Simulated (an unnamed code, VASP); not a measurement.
Si5H3C in VASP and in the unnamed code

```
Si C H
1.0
     3.81941    0.00000    0.00000
    -1.90971    3.30771    0.00000
     0.00000    0.00000   31.77375
Si C H
10 2 6
Direct
  0.00000 0.00000 0.29151
  0.66667 0.33333 0.31616
  0.66667 0.33333 0.38966
  0.33333 0.66667 0.41416
  0.33333 0.66667 0.48774
  0.00000 0.00000 0.51226
  0.00000 0.00000 0.58584
  0.66667 0.33333 0.61034
  0.66667 0.33333 0.68384
  0.33333 0.66667 0.70849
  0.33333 0.66667 0.76803
  0.00000 0.00000 0.23197
  0.62542 0.71922 0.78037
  0.28078 0.90620 0.78037
  0.09380 0.37458 0.78037
  0.70791 0.94745 0.21963
  0.05255 0.76047 0.21963
  0.23953 0.29209 0.21963
```

Alike in both runs: functional LDA; k mesh 9 × 9 × 1; occupations gaussian, width 0.03 eV; no spin polarisation.

The unnamed code relaxed the structure, and its values are those at the end. VASP's run is a single point on that final structure, the one shown.

```csv
,VASP,unnamed code
version,VASP 6.6.1,unnamed code
potentials or method,"VASP PAW LDA potentials, release 64 (Si, C, H), cutoff 520 eV","scalar-relativistic, plane waves, PAW"
valence electrons in the cell,54,54
```

|  | VASP | unnamed code | unnamed code less VASP |
| --- | --- | --- | --- |
| gap on the k mesh at the Fermi level (eV) | 0.71 | 0.72 | +0.003 |
| least direct gap on the mesh (eV) | 1.53 | 1.52 | -0.006 |
| rms of the force components (eV/Å) | 0.018 | 0.001 | -0.0179 |

LDA's correlation is that of Perdew and Zunger in VASP and of Perdew and Wang (1992) in the unnamed code. The unnamed code's warnings: structure snapped to symmetry, xc potential rough in thin density.

How long it took:

- unnamed code: 47 s of wall time on 2 threads of an Intel Xeon 6975P-C (Granite Rapids), started by `dft run input.yaml --threads 2 --pin off --max-ram 5120MiB --backend cpu --events-out ev --progress --plain --runs-dir out`.

Each run was timed once on a shared host, so it is rough. The unnamed code's time covers its whole relaxation, of 6 steps. The unnamed code was a development build.
